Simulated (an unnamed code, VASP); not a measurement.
## One calculation of Zn2Pb3, two programs

```xyz
10
Lattice="7.0474 0.0000 0.0000 -3.5237 6.1032 0.0000 0.0000 0.0000 5.5320" Properties=species:S:1:pos:R:3 pbc="T T T"
Zn    0.0000    4.0688    2.7660
Zn    3.5237    2.0344    2.7660
Zn    0.0000    0.0000    1.7244
Zn    0.0000    0.0000    3.8076
Pb    3.5237    0.0000    0.0000
Pb   -1.7618    3.0516    0.0000
Pb    1.7618    3.0516    0.0000
Pb    3.5237    0.0000    2.7660
Pb   -1.7618    3.0516    2.7660
Pb    1.7618    3.0516    2.7660
```

Alike in both runs: task relaxation of cell and atoms; functional PBE; k mesh 3 × 3 × 3; occupations gaussian, width 0.2 eV; no spin polarisation.

|  | VASP | unnamed code |
| --- | --- | --- |
| version | VASP 6.6.1 | unnamed code |
| potentials or method | VASP PAW PBE potentials, release 64 (Zn, Pb_d) | scalar-relativistic, plane waves, PAW |
| plane-wave cutoff (eV) | 600 | 420 |
| valence electrons in the cell | 132 | 132 |

```csv
,VASP,unnamed code,unnamed code less VASP
"gap on the k mesh at the Fermi level, each at its own relaxed structure (eV)",none,none,-
relaxed volume (Å³/atom),41.87,41.78,-0.092
relaxed length of the cell vector where the two differ most in proportion (Å),6.283,6.349,+0.0660
```

A gap of «none» marks a metal or a gap that the smearing closes.

The k mesh is coarse, so the values compare programs but aren't converged. Spin-orbit coupling is off throughout. Noted on VASP's run: the volume moved by over 15 %.

How long it took:

- unnamed code: 115 s of wall time on 1 thread of an Intel Xeon Platinum 8375C (Ice Lake), started by `dft run input.yaml --threads 1 --pin off --max-ram 2560MiB --backend cpu --events-out ev --progress --plain --runs-dir out`.

Each time is that of a single run on a shared host, so it is rough. The unnamed code's time covers its whole relaxation, of 13 steps. The unnamed code was a development build.
